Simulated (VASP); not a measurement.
The system is Al.

```
CELL_PARAMETERS angstrom
-1.45808 1.45808 4.44516
1.45808 -1.45808 4.44516
1.45808 1.45808 -4.44516
ATOMIC_POSITIONS crystal
Al 0.35258 0.35258 0.00000
Al 0.64742 0.64742 0.00000
```

The cell was generated, and may not be a known phase.

```yaml
Program: VASP 6.6.1
Task: relaxation of cell and atoms
Functional: PBE
Potentials_or_basis: VASP PAW PBE potentials, release 64 (Al)
Cutoff: 500 eV
k_mesh: 26 × 26 × 26
Occupations: gaussian, width 0.1 eV
Spin: no spin polarisation
```

At the start: pressure 0.3 GPa; volume 18.90 Å³/atom.

Problem. How do energy, volume and symmetry change on relaxing?

Solution. Over 11 steps the energy falls by 12.0 meV/atom and the volume is 18.67 Å³/atom (-1.2 %); space group I4/mmm (No. 139, to 0.1 Å) before and after.

The path:
| step | energy change (eV) | largest force (eV/Å) | pressure (GPa) | volume (Å³) |
| --- | --- | --- | --- | --- |
| 1 | 0.0000 | 0.1145 | 0.33 | 37.80 |
| 2 | -0.0069 | 0.1109 | -0.27 | 38.01 |
| 3 | -0.0148 | 0.0696 | -1.77 | 38.61 |
| 4 | -0.0185 | 0.0592 | -1.47 | 38.34 |
| 5 | -0.0223 | 0.0365 | -0.83 | 37.82 |
| 6 | -0.0225 | 0.0300 | -0.64 | 37.68 |
| 7 | -0.0235 | 0.0237 | -0.38 | 37.53 |
| 8 | -0.0240 | 0.0129 | -0.01 | 37.33 |
| 9 | -0.0240 | 0.0118 | 0.02 | 37.32 |
| 10 | -0.0240 | 0.0122 | 0.01 | 37.33 |
| 11 | -0.0240 | 0.0070 | 0.00 | 37.33 |

Final structure:
```
CELL_PARAMETERS angstrom
-1.41302 1.41302 4.67444
1.41302 -1.41302 4.67444
1.41302 1.41302 -4.67444
ATOMIC_POSITIONS crystal
Al 0.35669 0.35669 0.00000
Al 0.64331 0.64331 0.00000
```

Time and hardware: a run of the PBE cell relaxation behind this (2 atoms in its input) needed 16 min of wall time on one MPI rank of Intel Xeon 6975P-C (Granite Rapids). Command: `mpirun -np 1 vasp_std > vasp.out`. The host was shared with other jobs.
